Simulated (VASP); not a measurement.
# BaTiO3 (R3m) in VASP: a series of runs

Runs on BaTiO3. Level: r2SCAN. Tasks: single point.

Program: VASP 6.6.1. These are calculated values, not measurements. Logs are shortened: lines on timing, memory, paths and dates and some standing lists are left out, and cuts for length are marked.

### Step 1. The cell of the first run

It takes space group R3m (No. 160, trigonal). The conventional cell has a = 5.655 Å, b = 5.655 Å, c = 6.955 Å, α = 90.00°, β = 90.00°, γ = 120.00°. Ba (site symmetry 3m) has 12 O at 2.79 to 2.89 Å and 8 Ti at 3.37 to 3.59 Å within 3.7 Å. Within 2.5 Å of Ti (site symmetry 3m) lie 6 O at 1.87 to 2.14 Å. O (site symmetry m) has 2 Ti at 1.87 to 2.14 Å within 2.5 Å.

### Step 2. Single point, r2SCAN

File POSCAR:

```
BaTiO3
1.0
    2.8273670000      1.6323810000      2.3183930000
   -2.8273670000      1.6323810000      2.3183930000
    0.0000000000     -3.2647620000      2.3183930000
Ba Ti O
1 1 3
Direct
    0.0000000000      0.0000000000      0.0000000000
    0.4845000000      0.4845000000      0.4845000000
    0.5086000000      0.5086000000      0.0175000000
    0.0175000000      0.5086000000      0.5086000000
    0.5086000000      0.0175000000      0.5086000000
```

File INCAR.step1:

```
PREC = Accurate
ENCUT = 660
ISMEAR = 0
SIGMA = 0.01
LREAL = False
LASPH = True
NELM = 120
NBANDS = 28
GGA = PE
ALGO = Normal
EDIFF = 1E-5
LWAVE = True
LCHARG = False
GGA_COMPAT = False
```

File INCAR.step2:

```
PREC = Accurate
ENCUT = 660
EDIFF = 1E-6
ISMEAR = 0
SIGMA = 0.01
LREAL = False
LASPH = True
NELM = 120
ALGO = Normal
ISIF = 2
LWAVE = False
LCHARG = False
METAGGA = R2SCAN
LMIXTAU = True
NBANDS = 28
ISTART = 1
GGA_COMPAT = False
```

File KPOINTS:

```
Automatic mesh
0
Gamma
  3 3 3
```

Potentials or basis: VASP PAW PBE potentials, release 64 (Ba_sv, Ti_sv, O).

Run with:

```
$ cat potpaw_PBE.64/Ba_sv/POTCAR potpaw_PBE.64/Ti_sv/POTCAR potpaw_PBE.64/O/POTCAR > POTCAR
$ cp INCAR.step1 INCAR
$ mpirun -np 1 vasp_std > vasp.out
$ cp INCAR.step2 INCAR
$ mpirun -np 1 vasp_std > vasp.out
```

OUTCAR:

```text
PREC = Accurate
   ENCUT = 660
   EDIFF = 1E-6
   ISMEAR = 0
   LREAL = False
   LASPH = True
   NELM = 120
   ISIF = 2
   METAGGA = R2SCAN
   ISTART = 1

 ion  position               nearest neighbor table
   1  0.000  0.000  0.000-   3 2.79   4 2.79   5 2.79   4 2.83   5 2.83   5 2.83   4 2.83   3 2.83
                             3 2.83   3 2.89   4 2.89   5 2.89   2 3.37   2 3.43   2 3.43   2 3.43
   2  0.484  0.484  0.484-   3 1.87   4 1.87   5 1.87   3 2.14   4 2.14   5 2.14   1 3.37   1 3.43
                             1 3.43   1 3.43   1 3.50   1 3.50   1 3.50   1 3.59
   3  0.509  0.509  0.017-   2 1.87   2 2.14   1 2.79   1 2.83   1 2.83   1 2.89
   4  0.017  0.509  0.509-   2 1.87   2 2.14   1 2.79   1 2.83   1 2.83   1 2.89
   5  0.509  0.017  0.509-   2 1.87   2 2.14   1 2.79   1 2.83   1 2.83   1 2.89

  LATTYP: Found a trigonal (rhomboedric) cell.
 ALAT       =     4.0042000430
 COS(alpha) =     0.0028446280

  Lattice vectors:

 A1 = (   2.8273670000,   1.6323810000,   2.3183930000)
 A2 = (  -2.8273670000,   1.6323810000,   2.3183930000)
 A3 = (   0.0000000000,  -3.2647620000,   2.3183930000)

Analysis of symmetry for initial positions (statically):
=====================================================================
 Subroutine PRICEL returns:
 Original cell was already a primitive cell.

 Routine SETGRP: Setting up the symmetry group for a
 trigonal (rhombohedral) supercell.

 Subroutine GETGRP returns: Found  6 space group operations
 (whereof  6 operations were pure point group operations)
 out of a pool of 12 trial point group operations.

The static configuration has the point symmetry C_3v.

Analysis of symmetry for dynamics (positions and initial velocities):
=====================================================================
 Subroutine PRICEL returns:
 Original cell was already a primitive cell.

 Routine SETGRP: Setting up the symmetry group for a
 trigonal (rhombohedral) supercell.

 Subroutine GETGRP returns: Found  6 space group operations
 (whereof  6 operations were pure point group operations)
 out of a pool of 12 trial point group operations.

The dynamic configuration has the point symmetry C_3v.

 Subroutine INISYM returns: Found  6 space group operations
 (whereof  6 operations are pure point group operations),
 and found     1 'primitive' translations

----------------------------------------------------------------------------------------

                                     Primitive cell

  volume of cell :      64.2010

  direct lattice vectors                    reciprocal lattice vectors
     2.827367000  1.632381000  2.318393000     0.176842978  0.102100347  0.143777752
    -2.827367000  1.632381000  2.318393000    -0.176842978  0.102100347  0.143777752
     0.000000000 -3.264762000  2.318393000     0.000000000 -0.204200694  0.143777752

  length of vectors
     4.004200043  4.004200043  4.004199922     0.249739788  0.249739788  0.249739795

  position of ions in fractional coordinates (direct lattice)
     0.000000000  0.000000000  0.000000000
     0.484500000  0.484500000  0.484500000
     0.508600000  0.508600000  0.017500000
     0.017500000  0.508600000  0.508600000
     0.508600000  0.017500000  0.508600000

  ion indices of the primitive-cell ions
   primitive index   ion index
                 1           1
                 2           2
                 3           3
                 4           4
                 5           5

----------------------------------------------------------------------------------------

 KPOINTS: Automatic mesh

Automatic generation of k-mesh.
 Grid dimensions read from file:
 generate k-points for:    3    3    3

 Generating k-lattice:

  Cartesian coordinates                     Fractional coordinates (reciprocal lattice)
     0.058947659  0.034033449  0.047925917     0.333333333  0.000000000 -0.000000000
    -0.058947659  0.034033449  0.047925917     0.000000000  0.333333333 -0.000000000
     0.000000000 -0.068066898  0.047925917    -0.000000000 -0.000000000  0.333333333

  Length of vectors
     0.083246596  0.083246596  0.083246598

  Shift w.r.t. Gamma in fractional coordinates (k-lattice)
     0.000000000  0.000000000  0.000000000

 Subroutine IBZKPT returns following result:
 ===========================================

 Found      6 irreducible k-points:

 Following reciprocal coordinates:
            Coordinates               Weight
  0.000000  0.000000  0.000000      1.000000
  0.333333  0.000000 -0.000000      6.000000
  0.333333  0.333333 -0.000000      6.000000
 -0.333333  0.333333  0.000000      6.000000
  0.333333  0.333333  0.333333      2.000000
 -0.333333  0.333333  0.333333      6.000000
   k-points           NKPTS =      6   k-points in BZ     NKDIM =      6   number of bands    NBANDS=     28
   number of dos      NEDOS =    301   number of ions     NIONS =      5
   total plane-waves  NPLWV =  46656
   dimension x,y,z NGX =    36 NGY =   36 NGZ =   36
   dimension x,y,z NGXF=    72 NGYF=   72 NGZF=   72
   ions per type =               1   1   3
   NGX,Y,Z   is equivalent  to a cutoff of  14.95, 14.95, 14.95 a.u.
   NGXF,Y,Z  is equivalent  to a cutoff of  29.89, 29.89, 29.89 a.u.
 SYSTEM =  unknown system
   PREC   = accura    normal or accurate (medium, high low for compatibility)
   ISTART =      1    job   : 0-new  1-cont  2-samecut
   ICHARG =      0    charge: 1-file 2-atom 10-const
   ISPIN  =      1    spin polarized calculation?
   LNONCOLLINEAR =      F non collinear calculations
   LSORBIT =      F    spin-orbit coupling
   LASPH  =      T    aspherical Exc in radial PAW
   ENCUT  =  660.0 eV  48.51 Ry    6.96 a.u.   8.39  8.39  8.39*2*pi/ulx,y,z
   NELM   =    120;   NELMIN=  2; NELMDL=  0     # of ELM steps
   EDIFF  = 0.1E-05   stopping-criterion for ELM
   LREAL  =      F    real-space projection
   EDIFFG = 0.1E-04   stopping-criterion for IOM
   NSW    =      0    number of steps for IOM
   IBRION =     -1    ionic relax: 0-MD 1-quasi-New 2-CG
   NFREE  =      0    steps in history (QN), initial steepest desc. (CG)
   ISIF   =      2    stress and relaxation
   ISYM   =      2    0-nonsym 1-usesym 2-fastsym
   POTIM  = 0.5000    time-step for ionic-motion
   TEBEG  =    0.0;   TEEND  =   0.0 temperature during run
   PSTRESS=    0.0 pullay stress
   NELECT =      40.0000    total number of electrons
   NUPDOWN=      -1.0000    fix difference up-down
   EMIN   =  10.00;   EMAX   =-10.00  energy-range for DOS
   EFERMI =   0.00;   METHOD = LEGACY
   ISMEAR =     0;   SIGMA  =   0.01  broadening in eV -4-tet -1-fermi 0-gaus
   EFERMI_NEDOS =   21; number of points for ismear=-14 and -15
   IALGO  =     38    algorithm
   IMIX   =      4    mixing-type and parameters
     AMIX     =   0.40;   BMIX     =  1.00
     AMIX_MAG =   1.60;   BMIX_MAG =  1.00
  volume/ion in A,a.u.               =      12.84        86.65
  Fermi-wavevector in a.u.,A,eV,Ry     =   1.398237  2.642285 26.600301  1.955067
  Thomas-Fermi vector in A             =   2.521415
   LORBIT       =      0    0 simple, 1 ext, 2 COOP (PROOUT), +10 PAW based schemes
   METAGGA = R2SCAN    functional components
   LHFCALC =     F    Hartree Fock is set to
   AEXX    =    0.0000 exact exchange contribution
   IVDW    =     0    specifies the selected vdW correction
   LEPSILON=     F    determine dielectric tensor
   LRPA    =     F    only Hartree local field effects (RPA)
 non-spin polarized calculation
 Gauss-broadening in eV      SIGMA  =   0.01
  energy-cutoff  :      660.00
  volume of cell :       64.20
 maximum number of plane-waves:      2517
 NGX is ok and might be reduce to    36

 number of electron      40.0000000 magnetization

 Free energy of the ion-electron system (eV)
  ---------------------------------------------------
  ext. energy  EPLUGINS =         0.00000000
  ---------------------------------------------------
  free energy    TOTEN  =       -74.23120933 eV

  energy without entropy =      -74.23120933  energy(sigma->0) =      -74.23120933

 E-fermi :   3.3527     XC(G=0): -11.8917

 val. band max:        3.1672051409   @ k =   0.3333   0.3333   0.3333
 cond. band min:       6.2235850567   @ k =   0.0000   0.0000   0.0000
 fundamental gap:      3.0563799157
 Fermi energy:         3.3526738071

 k-point     1 :       0.0000    0.0000    0.0000
  band No.  band energies     occupation
      1     -55.0661      2.00000
      2     -30.2692      2.00000
      3     -30.2692      2.00000
      4     -30.2653      2.00000
      5     -22.0038      2.00000
      6     -14.3281      2.00000
[... 20 lines left out ...]
     27       9.0793      0.00000
     28      11.7511      0.00000

 k-point     2 :       0.3333    0.0000   -0.0000
  band No.  band energies     occupation
      1     -55.0652      2.00000
      2     -30.3121      2.00000
      3     -30.2677      2.00000
      4     -30.2649      2.00000
      5     -21.9087      2.00000
      6     -14.4721      2.00000
[... 20 lines left out ...]
     27      10.9108      0.00000
     28      12.4703      0.00000

 k-point     3 :       0.3333    0.3333   -0.0000
  band No.  band energies     occupation
      1     -55.0644      2.00000
      2     -30.3106      2.00000
      3     -30.3086      2.00000
      4     -30.2647      2.00000
      5     -21.8401      2.00000
      6     -14.2146      2.00000
[... 20 lines left out ...]
     27      12.6285      0.00000
     28      12.7420      0.00000

 k-point     4 :      -0.3333    0.3333    0.0000
  band No.  band energies     occupation
      1     -55.0644      2.00000
      2     -30.3117      2.00000
      3     -30.3076      2.00000
      4     -30.2647      2.00000
      5     -21.8395      2.00000
      6     -14.2172      2.00000
[... 20 lines left out ...]
     27      12.5749      0.00000
     28      12.8430      0.00000

 k-point     5 :       0.3333    0.3333    0.3333
  band No.  band energies     occupation
      1     -55.0635      2.00000
      2     -30.3088      2.00000
      3     -30.3088      2.00000
      4     -30.3051      2.00000
      5     -21.7833      2.00000
      6     -13.8726      2.00000
[... 20 lines left out ...]
     27      12.1021      0.00000
     28      12.1021      0.00000

 k-point     6 :      -0.3333    0.3333    0.3333
  band No.  band energies     occupation
      1     -55.0635      2.00000
      2     -30.3100      2.00000
      3     -30.3088      2.00000
      4     -30.3040      2.00000
      5     -21.7828      2.00000
      6     -13.8701      2.00000
[... 20 lines left out ...]
     27      12.1293      0.00000
     28      12.1622      0.00000

------------------------ aborting loop because EDIFF is reached ----------------------------------------

  FORCE on cell =-STRESS in cart. coord.  units (eV):
  Direction    XX          YY          ZZ          XY          YZ          ZX
  --------------------------------------------------------------------------------------
  -------------------------------------------------------------------------------------
  Total        1.5585375      1.5585373      1.4744691      0.0000000      0.0000000     -0.0000000
  in kB       38.8942874     38.8942827     36.7963061      0.0000000      0.0000000     -0.0000000
  external PRESSURE =      38.1949587 kB  Pullay stress =       0.0000000 kB

 VOLUME and BASIS-vectors are now :
 -----------------------------------------------------------------------------
  energy-cutoff  :      660.00
  volume of cell :       64.20
      direct lattice vectors                 reciprocal lattice vectors
     2.827367000  1.632381000  2.318393000     0.176842978  0.102100347  0.143777752
    -2.827367000  1.632381000  2.318393000    -0.176842978  0.102100347  0.143777752
     0.000000000 -3.264762000  2.318393000     0.000000000 -0.204200694  0.143777752

 POSITION                                       TOTAL-FORCE (eV/Angst)
 -----------------------------------------------------------------------------------
      0.00000      0.00000      0.00000         0.000000     -0.000000     -0.133001
      0.00000      0.00000      3.36978         0.000000     -0.000000     -0.093465
      0.00000      1.60332      2.39884         0.000000      0.109984      0.075489
     -1.38852     -0.80166      2.39884        -0.095249     -0.054992      0.075489
      1.38852     -0.80166      2.39884         0.095249     -0.054992      0.075489
 -----------------------------------------------------------------------------------
    total drift:                                0.000000      0.000003     -0.007991

  FREE ENERGIE OF THE ION-ELECTRON SYSTEM (eV)
  ---------------------------------------------------
  free  energy   TOTEN  =       -74.2312093277 eV

  energy  without entropy=      -74.2312093277  energy(sigma->0) =      -74.23120933
```

Wall time 74 s (1 thread of Intel Xeon 8481C, shared host); peak memory 0.23 GiB.

Results:

```
Free energy            : -74.2312 eV
Pressure               : 3.8 GPa
Largest force          : 0.133 eV/Å
Band gap on the k mesh : 3.06 eV (least direct gap 3.17 eV)
```

Forces in eV/Å, atoms in the order of the input:
```
Ba   0.000  0.000 -0.133
Ti   0.000  0.000 -0.093
O    0.000  0.110  0.075
O   -0.095 -0.055  0.075
O    0.095 -0.055  0.075
```

Caveat: the k points lie up to 0.52 Å⁻¹ apart; the PAW data sets were made with another functional, which shifts forces and pressure a little; spin-orbit coupling is left out, which moves the levels of the heavy elements. r2SCAN opens gaps a little over a GGA but as a rule still falls short of measured ones.

### Step 3. Single point, r2SCAN

POSCAR is that of step 2.

File INCAR.step1:

```
SYSTEM = BaTiO3
PREC = Accurate ; ENCUT = 660
ISMEAR = 0 ; SIGMA = 0.01
LREAL = .FALSE. ; LASPH = .TRUE.
NELM = 120 ; NBANDS = 28
GGA = PE ; ALGO = Normal
EDIFF = 1E-5 ; LWAVE = .TRUE.
LCHARG = .FALSE. ; GGA_COMPAT = .FALSE.
```

File INCAR.step2:

```
SYSTEM = BaTiO3
PREC = Accurate ; ENCUT = 660
EDIFF = 1E-6 ; ISMEAR = 0
SIGMA = 0.01 ; LREAL = .FALSE.
LASPH = .TRUE. ; NELM = 120
ALGO = Normal ; ISIF = 2
LWAVE = .FALSE. ; LCHARG = .FALSE.
METAGGA = R2SCAN ; LMIXTAU = .TRUE.
NBANDS = 28 ; ISTART = 1
GGA_COMPAT = .FALSE.
```

File KPOINTS:

```
regular mesh
0
G
  4 4 4
  0 0 0
```

Potentials or basis: VASP PAW PBE potentials, release 64 (Ba_sv, Ti_sv, O).

Run with:

```
$ cat potpaw_PBE.64/Ba_sv/POTCAR potpaw_PBE.64/Ti_sv/POTCAR potpaw_PBE.64/O/POTCAR > POTCAR
$ cp INCAR.step1 INCAR
$ mpirun -np 1 vasp_std > vasp.out
$ cp INCAR.step2 INCAR
$ mpirun -np 1 vasp_std > vasp.out
```

Run time: 97 s. Hardware: 1 thread of Intel Xeon 8481C, shared host; peak memory 0.23 GiB.

Results (log left out):

- Free energy: -74.2658 eV
- Pressure: 3.7 GPa
- Largest force: 0.193 eV/Å
- Band gap on the k mesh: 2.77 eV (least direct gap 3.18 eV)

Forces in eV/Å, atoms in the order of the input:
```
Ba   0.000  0.000 -0.122
Ti   0.000  0.000  0.193
O    0.000  0.116 -0.024
O   -0.101 -0.058 -0.024
O    0.101 -0.058 -0.024
```

Stress tensor (GPa, compression positive):
```
3.77 0.00 0.00
0.00 3.77 0.00
0.00 0.00 3.56
```

Levels at points of the mesh, in eV from the valence-band top:
| k point | band 16 | band 17 | band 18 | band 19 | band 20 | band 21 | band 22 | band 23 | band 24 | band 25 |
| --- | --- | --- | --- | --- | --- | --- | --- | --- | --- | --- |
| (0.00, 0.00, 0.00) | -1.33 | -1.10 | -0.52 | -0.41 | -0.41 | 2.77 | 2.77 | 2.90 | 4.80 | 4.80 |
| (0.50, 0.00, 0.00) | -2.09 | -1.68 | -1.62 | -0.98 | -0.87 | 2.94 | 4.17 | 4.27 | 4.77 | 6.57 |
| (0.50, 0.50, 0.00) | -2.70 | -1.68 | -0.91 | -0.86 | -0.09 | 4.24 | 4.25 | 4.61 | 5.43 | 8.29 |
| (0.50, 0.50, 0.50) | -2.41 | -2.36 | -0.02 | -0.02 | 0.00 | 4.72 | 4.88 | 4.88 | 7.26 | 7.26 |

Caveat: the cell stands under pressure; the PAW data sets were made with another functional, which shifts forces and pressure a little; spin-orbit coupling is left out, which moves the levels of the heavy elements.

[end of part 1 of 2]
